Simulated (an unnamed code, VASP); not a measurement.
# TiO in VASP and in the unnamed code

```xyz
6
Lattice="5.0273 0.0000 0.0000 -2.5136 4.3538 0.0000 0.0000 0.0000 2.9041" Properties=species:S:1:pos:R:3 pbc="T T T"
Ti    2.5136    1.4513    1.4520
Ti    0.0000    2.9025    1.4520
Ti    0.0000    0.0000    0.0000
O     1.5305    2.6508    0.0000
O     1.9664    0.0000    0.0000
O    -0.9832    1.7029    0.0000
```

Alike in both runs: functional r2SCAN; k mesh 12 × 12 × 12; occupations gaussian, width 0.1 eV; no spin polarisation; Hubbard terms Ti d U = 4.0 eV.

The unnamed code relaxed the structure, and its values are those at the end. VASP's run is a single point on that final structure, the one shown.

```csv
,VASP,unnamed code
version,VASP 6.6.1,unnamed code
potentials or method,"VASP PAW PBE potentials, release 64 (Ti_sv, O)","scalar-relativistic, plane waves, PAW"
plane-wave cutoff (eV),520,500
valence electrons in the cell,54,54
```

|  | VASP | unnamed code | unnamed code less VASP |
| --- | --- | --- | --- |
| gap on the k mesh at the Fermi level (eV) | none | none | - |
| pressure (GPa) | 5.1 | 0.0 | -5.13 |
| rms of the force components (eV/Å) | 0.147 | 0.000 | -0.1469 |

VASP's potentials were made for PBE, not for r2SCAN. The programs project onto different local orbitals, so the same U acts differently, and such runs can settle in different states. A gap of «none» marks a metal or a gap that the smearing closes. The unnamed code's warnings: filled band counts differ across k points.

Cost of the runs:

|  | VASP | unnamed code |
| --- | --- | --- |
| wall time | not given | 7.1 min |
| run on | 1 core | 1 thread |
| processor | Intel Xeon 6975P-C (Granite Rapids) | Arm Neoverse V1 |
| launch command | `mpirun -np 1 vasp_std > vasp.out` | `dft run input.yaml --threads 1 --pin off --max-ram 2560MiB --backend cpu --events-out ev --progress --plain --runs-dir out` |

Each time is that of a single run on a shared host, so it is rough. The unnamed code's time covers its whole relaxation, of 6 steps. The unnamed code was a development build.
